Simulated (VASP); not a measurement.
# Al (Pm-3m) in VASP: further runs

Runs on Al. Level: PBE. Tasks: electric field gradients.

Program: VASP 6.6.1. These are calculated values, not measurements. Logs are shortened: lines on timing, memory, paths and dates and some standing lists are left out, and cuts for length are marked.

## (1) The cell of the first run

Symmetry: Pm-3m, No. 221, cubic system. Conventional cell: a = 2.675 Å, b = 2.675 Å, c = 2.675 Å, α = 90.00°, β = 90.00°, γ = 90.00°. Within 3.5 Å of Al (site symmetry m-3m) lie 6 Al at 2.67 Å.

## (2) Electric field gradients, PBE (volume scaled by 0.95)

The input, INCAR:

```
PREC     = Accurate       # precision mode
ENCUT    = 400            # plane-wave cutoff, eV
EDIFF    = 1E-8           # SCF threshold, eV
ISMEAR   = -1             # smearing method
SIGMA    = 0.05           # smearing width, eV
LREAL    = F              # projectors in reciprocal space
LASPH    = T              # aspherical terms in the spheres
NELM     = 120            # most SCF steps
ALGO     = Normal         # electronic algorithm
ISIF     = 2              # what is computed and relaxed
LWAVE    = F              # write WAVECAR
LCHARG   = F              # write CHGCAR
GGA      = PE             # functional
LEFG     = T            
NBANDS   = 8              # bands
GGA_COMPAT= F
```

The input, KPOINTS:

```
Automatic mesh
0
Gamma
  15 15 15
```

The input, POSCAR:

```
Al
1.0
    2.6746912079      0.0000000000      0.0000000000
    0.0000000000      2.6746912079      0.0000000000
    0.0000000000      0.0000000000      2.6746912079
Al
1
Direct
    0.0000000000      0.0000000000      0.0000000000
```

Potentials or basis: VASP PAW PBE potentials, release 64 (Al).

The run is started by

```bash
$ cat potpaw_PBE.64/Al/POTCAR > POTCAR
$ mpirun -np 1 vasp_std > vasp.out
```

OUTCAR:

```text
PREC = Accurate
   ENCUT = 400
   EDIFF = 1E-8
   ISMEAR = -1
   LREAL = F
   LASPH = T
   NELM = 120
   ISIF = 2
   GGA = PE

 ion  position               nearest neighbor table
   1  0.000  0.000  0.000-

  LATTYP: Found a simple cubic cell.
 ALAT       =     2.6746912079

  Lattice vectors:

 A1 = (   2.6746912079,   0.0000000000,   0.0000000000)
 A2 = (   0.0000000000,   2.6746912079,   0.0000000000)
 A3 = (   0.0000000000,   0.0000000000,   2.6746912079)

Analysis of symmetry for initial positions (statically):
=====================================================================
 Subroutine PRICEL returns:
 Original cell was already a primitive cell.

 Routine SETGRP: Setting up the symmetry group for a
 simple cubic supercell.

 Subroutine GETGRP returns: Found 48 space group operations
 (whereof 48 operations were pure point group operations)
 out of a pool of 48 trial point group operations.

The static configuration has the point symmetry O_h .

Analysis of symmetry for dynamics (positions and initial velocities):
=====================================================================
 Subroutine PRICEL returns:
 Original cell was already a primitive cell.

 Routine SETGRP: Setting up the symmetry group for a
 simple cubic supercell.

 Subroutine GETGRP returns: Found 48 space group operations
 (whereof 48 operations were pure point group operations)
 out of a pool of 48 trial point group operations.

The dynamic configuration has the point symmetry O_h .

 Subroutine INISYM returns: Found 48 space group operations
 (whereof 48 operations are pure point group operations),
 and found     1 'primitive' translations

----------------------------------------------------------------------------------------

                                     Primitive cell

  volume of cell :      19.1347

  direct lattice vectors                    reciprocal lattice vectors
     2.674691208  0.000000000  0.000000000     0.373874934  0.000000000  0.000000000
     0.000000000  2.674691208  0.000000000     0.000000000  0.373874934  0.000000000
     0.000000000  0.000000000  2.674691208     0.000000000  0.000000000  0.373874934

  length of vectors
     2.674691208  2.674691208  2.674691208     0.373874934  0.373874934  0.373874934

  position of ions in fractional coordinates (direct lattice)
     0.000000000  0.000000000  0.000000000

  ion indices of the primitive-cell ions
   primitive index   ion index
                 1           1

----------------------------------------------------------------------------------------

 KPOINTS: Automatic mesh

Automatic generation of k-mesh.
 Grid dimensions read from file:
 generate k-points for:   15   15   15

 Generating k-lattice:

  Cartesian coordinates                     Fractional coordinates (reciprocal lattice)
     0.024924996  0.000000000  0.000000000     0.066666667  0.000000000  0.000000000
     0.000000000  0.024924996  0.000000000     0.000000000  0.066666667  0.000000000
     0.000000000  0.000000000  0.024924996     0.000000000  0.000000000  0.066666667

  Length of vectors
     0.024924996  0.024924996  0.024924996

  Shift w.r.t. Gamma in fractional coordinates (k-lattice)
     0.000000000  0.000000000  0.000000000

 Subroutine IBZKPT returns following result:
 ===========================================

 Found    120 irreducible k-points:

 Following reciprocal coordinates:
            Coordinates               Weight
  0.000000  0.000000  0.000000      1.000000
  0.066667  0.000000  0.000000      6.000000
  0.133333  0.000000  0.000000      6.000000
  0.200000  0.000000  0.000000      6.000000
  0.266667  0.000000  0.000000      6.000000
  0.333333  0.000000  0.000000      6.000000
[... 16 lines left out ...]
  0.266667  0.200000  0.000000     24.000000
  0.333333  0.200000  0.000000     24.000000
 [... further k-points ...]
   k-points           NKPTS =    120   k-points in BZ     NKDIM =    120   number of bands    NBANDS=      8
   number of dos      NEDOS =    301   number of ions     NIONS =      1
   total plane-waves  NPLWV =   5832
   dimension x,y,z NGX =    18 NGY =   18 NGZ =   18
   dimension x,y,z NGXF=    36 NGYF=   36 NGZF=   36
   ions per type =               1
   NGX,Y,Z   is equivalent  to a cutoff of  11.19, 11.19, 11.19 a.u.
   NGXF,Y,Z  is equivalent  to a cutoff of  22.38, 22.38, 22.38 a.u.
 SYSTEM =  unknown system
   PREC   = accura    normal or accurate (medium, high low for compatibility)
   ISTART =      0    job   : 0-new  1-cont  2-samecut
   ICHARG =      2    charge: 1-file 2-atom 10-const
   ISPIN  =      1    spin polarized calculation?
   LNONCOLLINEAR =      F non collinear calculations
   LSORBIT =      F    spin-orbit coupling
   LASPH  =      T    aspherical Exc in radial PAW
   ENCUT  =  400.0 eV  29.40 Ry    5.42 a.u.   4.36  4.36  4.36*2*pi/ulx,y,z
   NELM   =    120;   NELMIN=  2; NELMDL= -5     # of ELM steps
   EDIFF  = 0.1E-07   stopping-criterion for ELM
   LREAL  =      F    real-space projection
   EDIFFG = 0.1E-06   stopping-criterion for IOM
   NSW    =      0    number of steps for IOM
   IBRION =     -1    ionic relax: 0-MD 1-quasi-New 2-CG
   NFREE  =      0    steps in history (QN), initial steepest desc. (CG)
   ISIF   =      2    stress and relaxation
   ISYM   =      2    0-nonsym 1-usesym 2-fastsym
   POTIM  = 0.5000    time-step for ionic-motion
   TEBEG  =    0.0;   TEEND  =   0.0 temperature during run
   PSTRESS=    0.0 pullay stress
   NELECT =       3.0000    total number of electrons
   NUPDOWN=      -1.0000    fix difference up-down
   EMIN   =  10.00;   EMAX   =-10.00  energy-range for DOS
   EFERMI =   0.00;   METHOD = LEGACY
   ISMEAR =    -1;   SIGMA  =   0.05  broadening in eV -4-tet -1-fermi 0-gaus
   EFERMI_NEDOS =   21; number of points for ismear=-14 and -15
   IALGO  =     38    algorithm
   IMIX   =      4    mixing-type and parameters
     AMIX     =   0.40;   BMIX     =  1.00
     AMIX_MAG =   1.60;   BMIX_MAG =  1.00
  volume/ion in A,a.u.               =      19.13       129.13
  Fermi-wavevector in a.u.,A,eV,Ry     =   0.882758  1.668170 10.602496  0.779261
  Thomas-Fermi vector in A             =   2.003432
   LORBIT       =      0    0 simple, 1 ext, 2 COOP (PROOUT), +10 PAW based schemes
   GGA     = PE    functional components
   LHFCALC =     F    Hartree Fock is set to
   AEXX    =    0.0000 exact exchange contribution
   IVDW    =     0    specifies the selected vdW correction
   LEPSILON=     F    determine dielectric tensor
   LRPA    =     F    only Hartree local field effects (RPA)
 non-spin polarized calculation
  energy-cutoff  :      400.00
  volume of cell :       19.13
 maximum number of plane-waves:       365
 NGX is ok and might be reduce to    18
   NGX =  9   NGY =  9   NGZ =  9

 number of electron       3.0000000 magnetization

 Free energy of the ion-electron system (eV)
  ---------------------------------------------------
  ext. energy  EPLUGINS =         0.00000000
  ---------------------------------------------------
  free energy    TOTEN  =        -3.36901627 eV

  energy without entropy =       -3.36625330  energy(sigma->0) =       -3.36763478

 E-fermi :   6.0914     XC(G=0):  -9.6059

 val. band max:        6.0552691404   @ k =   0.4667   0.4667   0.2667
 cond. band min:       6.1628024823   @ k =   0.4000   0.2667   0.2667
 fundamental gap:      0.1075333418
 Fermi energy:         6.0913565276

 k-point     1 :       0.0000    0.0000    0.0000
  band No.  band energies     occupation
      1      -3.7388      2.00000
      2      14.2372      0.00000
      3      14.2372      0.00000
      4      15.6360      0.00000
      5      15.6360      0.00000
      6      15.6360      0.00000
      7      22.1489      0.00000
      8      30.8146      0.00000

 k-point     2 :       0.0667    0.0000    0.0000
  band No.  band energies     occupation
      1      -3.6478      2.00000
      2      12.7776      0.00000
      3      14.3141      0.00000
      4      15.7122      0.00000
      5      15.7122      0.00000
      6      16.9179      0.00000
      7      22.5285      0.00000
      8      30.0658      0.00000
[... 221 lines left out ...]
 k-point    23 :       0.2667    0.2000    0.0000
  band No.  band energies     occupation
      1      -1.4823      2.00000
      2       7.5356      0.00000
      3      10.4310      0.00000
      4      17.5267      0.00000
      5      17.8460      0.00000
      6      20.6969      0.00000
      7      25.0583      0.00000
      8      25.5341      0.00000

 k-point    24 :       0.3333    0.2000    0.0000
  band No.  band energies     occupation
      1      -0.6837      2.00000
      2       5.8720      1.97543
      3      11.0553      0.00000
      4      17.0929      0.00000
      5      18.1963      0.00000
      6      20.5299      0.00000
      7      24.0491      0.00000
      8      25.3997      0.00000

 [... further k-points ...]

------------------------ aborting loop because EDIFF is reached ----------------------------------------

  FORCE on cell =-STRESS in cart. coord.  units (eV):
  Direction    XX          YY          ZZ          XY          YZ          ZX
  --------------------------------------------------------------------------------------
  -------------------------------------------------------------------------------------
  Total        0.3975747      0.3975747      0.3975747     -0.0000000     -0.0000000      0.0000000
  in kB       33.2895807     33.2895807     33.2895807     -0.0000000     -0.0000000      0.0000000
  external PRESSURE =      33.2895807 kB  Pullay stress =       0.0000000 kB

 VOLUME and BASIS-vectors are now :
 -----------------------------------------------------------------------------
  energy-cutoff  :      400.00
  volume of cell :       19.13
      direct lattice vectors                 reciprocal lattice vectors
     2.674691208  0.000000000  0.000000000     0.373874934  0.000000000  0.000000000
     0.000000000  2.674691208  0.000000000     0.000000000  0.373874934  0.000000000
     0.000000000  0.000000000  2.674691208     0.000000000  0.000000000  0.373874934

 POSITION                                       TOTAL-FORCE (eV/Angst)
 -----------------------------------------------------------------------------------
      0.00000      0.00000      0.00000         0.000000      0.000000      0.000000
 -----------------------------------------------------------------------------------
    total drift:                                0.000000      0.000000     -0.000000

  FREE ENERGIE OF THE ION-ELECTRON SYSTEM (eV)
  ---------------------------------------------------
  free  energy   TOTEN  =        -3.3690162663 eV

  energy  without entropy=       -3.3662532996  energy(sigma->0) =       -3.36763478

 Electric field gradients (V/A^2)
---------------------------------------------------------------------
 ion       V_xx      V_yy      V_zz      V_xy      V_xz      V_yz
---------------------------------------------------------------------
   1       0.000    -0.000     0.000     0.000     0.000     0.000
---------------------------------------------------------------------

 Electric field gradients after diagonalization (V/A^2)
 (convention: |V_zz| > |V_xx| > |V_yy|)
----------------------------------------------------------------------
 ion       V_xx      V_yy      V_zz     asymmetry (V_yy - V_xx)/ V_zz
----------------------------------------------------------------------
   1       0.000     0.000    -0.000       0.073
----------------------------------------------------------------------

           NMR quadrupolar parameters

 Cq : quadrupolar parameter    Cq=e*Q*V_zz/h
 eta: asymmetry parameters     (V_yy - V_xx)/ V_zz
 Q  : nuclear electric quadrupole moment in mb (millibarn)
----------------------------------------------------------------------
 ion       Cq(MHz)       eta       Q (mb)
----------------------------------------------------------------------
   1      -0.000       0.073       1.000
----------------------------------------------------------------------
```

Run time: 18 s. Hardware: 1 thread of AMD EPYC 7R13, shared host; peak memory 0.09 GiB.

What came out:

```yaml
Free_energy: -3.3690 eV
Pressure: 3.3 GPa
```

Caveat: the cell differs from its parent crystal (volume scaled by 0.95); without QUAD_EFG the Cq values of the log hold for a quadrupole moment of 1 mb, not for the nuclei.

## (3) Electric field gradients, PBE

This run uses another cell than the first one, of 20.14 Å³/atom, 1.053 times its volume.

The input, INCAR:

```
SYSTEM = Al
PREC = Accurate
ENCUT = 400
EDIFF = 1E-8
ISMEAR = -1
SIGMA = 0.05
LREAL = .FALSE.
LASPH = .TRUE.
NELM = 120
ALGO = Normal
ISIF = 2
LWAVE = .FALSE.
LCHARG = .FALSE.
GGA = PE
LEFG = .TRUE.
NBANDS = 8
GGA_COMPAT = .FALSE.
```

The input, KPOINTS:

```
Automatic mesh
0
G
  15 15 15
  0 0 0
```

The input, POSCAR:

```
Al
1.0
    2.7208156378      0.0000000000      0.0000000000
    0.0000000000      2.7208156378      0.0000000000
    0.0000000000      0.0000000000      2.7208156378
Al
1
Direct
    0.0000000000      0.0000000000      0.0000000000
```

Potentials or basis: VASP PAW PBE potentials, release 64 (Al).

The run is started by

```bash
$ cat potpaw_PBE.64/Al/POTCAR > POTCAR
$ mpirun -np 1 vasp_std > vasp.out
```

OUTCAR:

```text
SYSTEM = Al
   PREC = Accurate
   ENCUT = 400
   EDIFF = 1E-8
   ISMEAR = -1
   LREAL = .FALSE.
   LASPH = .TRUE.
   NELM = 120
   ISIF = 2
   GGA = PE

 ion  position               nearest neighbor table
   1  0.000  0.000  0.000-

  LATTYP: Found a simple cubic cell.
 ALAT       =     2.7208156378

  Lattice vectors:

 A1 = (   2.7208156378,   0.0000000000,   0.0000000000)
 A2 = (   0.0000000000,   2.7208156378,   0.0000000000)
 A3 = (   0.0000000000,   0.0000000000,   2.7208156378)

[... 468 lines left out ...]
    total drift:                               -0.000000      0.000000     -0.000000

  FREE ENERGIE OF THE ION-ELECTRON SYSTEM (eV)
  ---------------------------------------------------
  free  energy   TOTEN  =        -3.3792049599 eV

  energy  without entropy=       -3.3764528674  energy(sigma->0) =       -3.37782891

 Electric field gradients (V/A^2)
---------------------------------------------------------------------
 ion       V_xx      V_yy      V_zz      V_xy      V_xz      V_yz
---------------------------------------------------------------------
   1      -0.000    -0.000    -0.000    -0.000     0.000     0.000
---------------------------------------------------------------------

 Electric field gradients after diagonalization (V/A^2)
 (convention: |V_zz| > |V_xx| > |V_yy|)
----------------------------------------------------------------------
 ion       V_xx      V_yy      V_zz     asymmetry (V_yy - V_xx)/ V_zz
----------------------------------------------------------------------
   1      -0.000    -0.000    -0.000      -0.407
----------------------------------------------------------------------

           NMR quadrupolar parameters

 Cq : quadrupolar parameter    Cq=e*Q*V_zz/h
 eta: asymmetry parameters     (V_yy - V_xx)/ V_zz
 Q  : nuclear electric quadrupole moment in mb (millibarn)
----------------------------------------------------------------------
 ion       Cq(MHz)       eta       Q (mb)
----------------------------------------------------------------------
   1      -0.000      -0.407       1.000
----------------------------------------------------------------------
```

Run time: 14 s. Hardware: 1 thread of AMD EPYC 7R13, shared host; peak memory 0.09 GiB.

Results:

| Quantity | Value |
| --- | --- |
| Free energy | -3.3792 eV |
| Pressure | 0.0 GPa |

Caveat: without QUAD_EFG the Cq values of the log hold for a quadrupole moment of 1 mb, not for the nuclei.
